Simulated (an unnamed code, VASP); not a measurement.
## One calculation of BeZn2Se3, two programs

File POSCAR:

```
BeZn2Se3
1.0
   -1.9526194007      1.9526194007      8.4048286966
    1.9526194007     -1.9526194007      8.4048286966
    1.9526194007      1.9526194007     -8.4048286966
Be Zn Se
1 2 3
Direct
    0.0000000000      0.0000000000      0.0000000000
    0.6613612230      0.6613612230      0.0000000000
    0.3386387770      0.3386387770      0.0000000000
    0.4280960723      0.9280960723      0.5000000000
    0.0719039277      0.5719039277      0.5000000000
    0.7500000000      0.2500000000      0.5000000000
```

Contents of INCAR.step1:

```
  ALGO = Normal
  EDIFF = 1E-4
  ENCUT = 520
  GGA = PE
  ISMEAR = 0
  LASPH = T
  LCHARG = F
  LREAL = F
  LWAVE = T
  NBANDS = 31
  NELM = 60
  PREC = Accurate
  SIGMA = 0.02
```

File INCAR.step2:

```
  ALGO = Normal
  EDIFF = 1E-6
  ENCUT = 520
  ISIF = 2
  ISMEAR = 0
  ISTART = 1
  LASPH = T
  LCHARG = T
  LELF = T
  LMIXTAU = T
  LREAL = F
  LVHAR = T
  LWAVE = F
  METAGGA = R2SCAN
  NBANDS = 31
  NELM = 60
  PREC = Accurate
  SIGMA = 0.02
```

Contents of KPOINTS:

```
k-points
0
Gamma
  10 10 10
```

Input for the unnamed code:

```yaml
crystal:
  lattice:
    - [-1.9526194007, 1.9526194007, 8.4048286966]
    - [1.9526194007, -1.9526194007, 8.4048286966]
    - [1.9526194007, 1.9526194007, -8.4048286966]
  atoms:
    - { symbol: Be, position: [0.0, 0.0, 0.0] }
    - { symbol: Zn, position: [0.661361223, 0.661361223, 0.0] }
    - { symbol: Zn, position: [0.338638777, 0.338638777, 0.0] }
    - { symbol: Se, position: [0.4280960723, 0.9280960723, 0.5] }
    - { symbol: Se, position: [0.0719039277, 0.5719039277, 0.5] }
    - { symbol: Se, position: [0.75, 0.25, 0.5] }
basis:
  ecutwfc: 500
kpoints:
  mp_grid: { grid: [10, 10, 10] }
  band_path:
    path:
      - [[0.0, 0.0, 0.0], [0.0, 0.0, 0.5], [0.25, 0.25, 0.25], [0.0, 0.5, 0.0], [0.0, 0.0, 0.0], [0.5, 0.5, -0.5], [0.26349328, 0.73650672, -0.26349328]]
      - [[-0.26349328, 0.26349328, 0.26349328], [0.0, 0.0, 0.0]]
      - [[0.0, 0.0, 0.5], [-0.02698656, 0.02698656, 0.5]]
      - [[0.5, 0.5, -0.02698656], [0.5, 0.5, -0.5]]
    npoints: 14
hamiltonian:
  xc: r2scan
scf:
  occupations: { method: gaussian, width: 0.02 }
  n_extra_bands: 15
output:
  forces: true
  stress: true
  eigenvalues: true
  populations: true
  dos: { projected: true, de: 0.02, nscf_kmesh: { grid: [15, 15, 15] } }
  bader: true
  write_density: true
  write_potential: true
  elf: true
  volumetric_format: npy
```

Alike in both runs: task single point; functional r2SCAN; k mesh 10 × 10 × 10; occupations gaussian, width 0.02 eV; no spin polarisation.

|  | VASP | unnamed code |
| --- | --- | --- |
| version | VASP 6.6.1 | unnamed code |
| potentials or method | VASP PAW PBE potentials, release 64 (Be, Zn, Se) | scalar-relativistic, plane waves, PAW |
| plane-wave cutoff (eV) | 520 | 500 |
| valence electrons in the cell | 44 | 74 |

The unnamed code gave:

```
gap on the k mesh at the Fermi level (eV)                     : 2.41
least direct gap on the mesh (eV)                             : 2.41
pressure (GPa)                                                : -1.8
traceless stress, the component that is largest in VASP (GPa) : -0.11
rms of the force components (eV/Å)                            : 0.054
```

Q: Estimate VASP's values.

A: gap on the k mesh at the Fermi level (eV): 2.42; least direct gap on the mesh (eV): 2.42; pressure (GPa): -1.7; traceless stress, the component that is largest in VASP (GPa): -0.13; rms of the force components (eV/Å): 0.053.

VASP's potentials were made for PBE, not for r2SCAN. Atom by atom the forces differ by 0.005 eV/Å (rms over components). VASP's potentials hold 44 valence electrons a cell and the unnamed code's 74, so a difference there can come from the potentials and not from the codes.

Run times:

|  | unnamed code | VASP |
| --- | --- | --- |
| wall time | 16 min | not given |
| run on | 1 thread | 1 core |
| processor | Intel Xeon at 2.5 GHz (Skylake/Cascade Lake) | AMD EPYC 9R45 (Zen 5) |
| launch command | `dft run input.yaml --threads 1 --pin off --max-ram 2560MiB --backend cpu --events-out ev --progress --plain --runs-dir out` | `mpirun -np 1 vasp_std > vasp.out` |

Each run was timed once on a shared host, so it is rough. A run may also have computed things that aren't shown. The unnamed code was a development build. These times show the scale of the cost.
